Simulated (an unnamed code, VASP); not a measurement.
## HfB in VASP and in the unnamed code

```
Hf B
1.0
     3.41801    0.00000    0.00000
     0.00000    3.41801    0.00000
     0.00000    0.00000   24.66759
Hf B
5 5
Cartesian
  0.0000 0.0000 7.5451
  1.7090 1.7090 9.9079
  0.0000 0.0000 12.3338
  1.7090 1.7090 14.7597
  0.0000 0.0000 17.1225
  1.7090 1.7090 7.5073
  0.0000 0.0000 9.9424
  1.7090 1.7090 12.3338
  0.0000 0.0000 14.7252
  1.7090 1.7090 17.1603
```

Alike in both runs: task single point; functional PBEsol; k mesh 10 × 10 × 1; occupations gaussian, width 0.1 eV; no spin polarisation.

|  | VASP | unnamed code |
| --- | --- | --- |
| version | VASP 6.6.1 | unnamed code |
| potentials or method | VASP PAW PBE potentials, release 64 (Hf_pv, B), cutoff 420 eV | scalar-relativistic, plane waves, PAW |
| valence electrons in the cell | 65 | 145 |

```csv
,VASP,unnamed code,unnamed code less VASP
gap on the k mesh at the Fermi level (eV),none,none,-
rms of the force components (eV/Å),0.070,0.067,-0.0024
```

VASP's potentials were made for PBE, not for PBEsol. A gap of «none» marks a metal or a gap that the smearing closes. VASP's potentials hold 65 valence electrons a cell and the unnamed code's 145, so a difference there can come from the potentials and not from the codes.

Neither program's run includes spin-orbit coupling.

How long it took:

|  | VASP | unnamed code |
| --- | --- | --- |
| wall time | not given | 186 s |
| run on | 1 core | 2 threads |
| processor | Intel Xeon 8259CL | Arm Neoverse V1 |
| launch command | `mpirun -np 1 vasp_std > vasp.out` | `dft run input.yaml --threads 2 --pin off --max-ram 5632MiB --backend cpu --events-out ev --progress --plain --runs-dir out` |

Each time is that of a single run on a host shared with other jobs, which can slow it. A run may also have computed things that aren't shown. The unnamed code was a development build.
